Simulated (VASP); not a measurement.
Write the native input for VASP 6.6.1 that does the following.

- Task: relaxation of cell and atoms
- Functional: LDA
- Potentials or basis: VASP PAW LDA potentials, release 64 (Mg)
- Cutoff: 600 eV
- k mesh: 19 × 19 × 10
- Occupations: fermi-dirac, width 0.08 eV
- Spin: no spin polarisation
- Target pressure: 180 GPa
- Dipole correction: no
- Further INCAR settings: ALGO = Normal; EDIFF = 1e-07; IBRION = 2; EDIFFG = -0.005; NSW = 32; ISIF = 3

The structure of Mg lies in POSCAR:

```
Mg
1.0
    2.3514391253      0.0000000000      0.0000000000
   -1.1757195627      2.0364060180      0.0000000000
    0.0000000000      0.0000000000      3.8261260412
Mg
2
Direct
    0.3333333333      0.6666666667      0.2500000000
    0.6666666667      0.3333333333      0.7500000000
```

One way to write it, as run:

INCAR

```
SYSTEM = Mg
  ALGO = Normal
  EDIFF = 1E-7
  EDIFFG = -0.005
  ENCUT = 600
  GGA_COMPAT = .False.
  IBRION = 2
  ISIF = 3
  ISMEAR = -1
  LASPH = .True.
  LCHARG = .False.
  LREAL = .False.
  LWAVE = .False.
  NELM = 120
  NELMIN = 4
  NSW = 32
  PREC = Accurate
  PSTRESS = 1800.0
  SIGMA = 0.08
```

KPOINTS

```
k-points
0
Gamma
  19 19 10
  0 0 0
```

Potentials or basis: VASP PAW LDA potentials, release 64 (Mg).

Launch:

```sh
$ cat potpaw_LDA.64/Mg/POTCAR > POTCAR
$ mpirun -np 1 vasp_std > vasp.out
```

It gave:

```
Relaxed volume                                             : 9.24 Å³/atom
Relaxed cell                                               : a = 2.358 Å, b = 2.358 Å, c = 3.837 Å, α = 90.00°, β = 90.00°, γ = 120.00°
Space group after relaxing (to 0.1 Å)                      : P6_3/mmc (No. 194)
Energy change on relaxing (the run minimises the enthalpy) : -85.7 meV/atom
Ionic steps                                                : 4
Pressure after relaxing                                    : 180.0 GPa
Band gap on the k mesh                                     : zero (bands 2 and 3 overlap by 2.65 eV)
```

Caveat: the cell is relaxed towards a set pressure, so the run minimises the enthalpy, not the energy.

It took 48 s on 1 thread of Intel Xeon 8481C, on a shared host, peak memory 0.16 GiB.
